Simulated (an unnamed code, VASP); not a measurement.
MgSe: VASP beside the unnamed code

File INCAR:

```
SYSTEM = MgSe
PREC = Accurate
ENCUT = 600
EDIFF = 1E-6
ISMEAR = 0
SIGMA = 0.01
LREAL = .FALSE.
LASPH = .TRUE.
NELM = 120
ALGO = Normal
ISIF = 2
LWAVE = .FALSE.
LCHARG = .FALSE.
GGA = CA
NBANDS = 11
GGA_COMPAT = .FALSE.
```

File KPOINTS:

```
Automatic mesh
0
G
  8 8 8
  0 0 0
```

File POSCAR:

```
MgSe
1.0
    0.0000000000      2.9356600628      2.9356600628
    2.9356600628      0.0000000000      2.9356600628
    2.9356600628      2.9356600628      0.0000000000
Mg Se
1 1
Direct
    0.0000000000      0.0000000000      0.0000000000
    0.2500000000      0.2500000000      0.2500000000
```

Input for the unnamed code:

```yaml
crystal:
  lattice:
    - [0.0, 2.9356600628, 2.9356600628]
    - [2.9356600628, 0.0, 2.9356600628]
    - [2.9356600628, 2.9356600628, 0.0]
  atoms:
    - { symbol: Mg, position: [0.0, 0.0, 0.0] }
    - { symbol: Se, position: [0.25, 0.25, 0.25] }
basis:
  ecutwfc: 420
kpoints:
  mp_grid: { grid: [8, 8, 8] }
hamiltonian:
  xc: lda
scf:
  occupations: { method: fixed }
  eigensolver: { kind: davidson }
  lower_state_search: light
output:
  forces: true
  eigenvalues: true
  stress: true
```

Alike in both runs: task single point; functional LDA; k mesh 8 × 8 × 8; no spin polarisation.

|  | VASP | unnamed code |
| --- | --- | --- |
| version | VASP 6.6.1 | unnamed code |
| potentials or method | VASP PAW LDA potentials, release 64 (Mg, Se), cutoff 600 eV | scalar-relativistic, plane waves, PAW |
| occupations | gaussian, width 0.01 eV | fixed |
| valence electrons in the cell | 8 | 26 |

```csv
,VASP,unnamed code,unnamed code less VASP
gap on the k mesh at the Fermi level (eV),2.57,2.55,-0.019
pressure (GPa),-0.2,0.0,+0.16
```

LDA's correlation is that of Perdew and Zunger in VASP and of Perdew and Wang (1992) in the unnamed code. VASP's potentials hold 8 valence electrons a cell and the unnamed code's 26, so a difference there can come from the potentials and not from the codes.

How long it took:

|  | VASP | unnamed code |
| --- | --- | --- |
| wall time | not given | 5.5 s |
| run on | 1 core | 1 thread |
| processor | Intel Xeon 6975P-C (Granite Rapids) | not recorded |
| launch command | `mpirun -np 1 vasp_std > vasp.out` | `dft run input.yaml --threads 1 --pin off --max-ram 1228MiB --backend cpu --events-out ev --progress --plain --runs-dir out` |

Each time is that of a single run on a host shared with other jobs, which can slow it. A run may also have computed things that aren't shown. The unnamed code was a development build. These times show the scale of the cost.
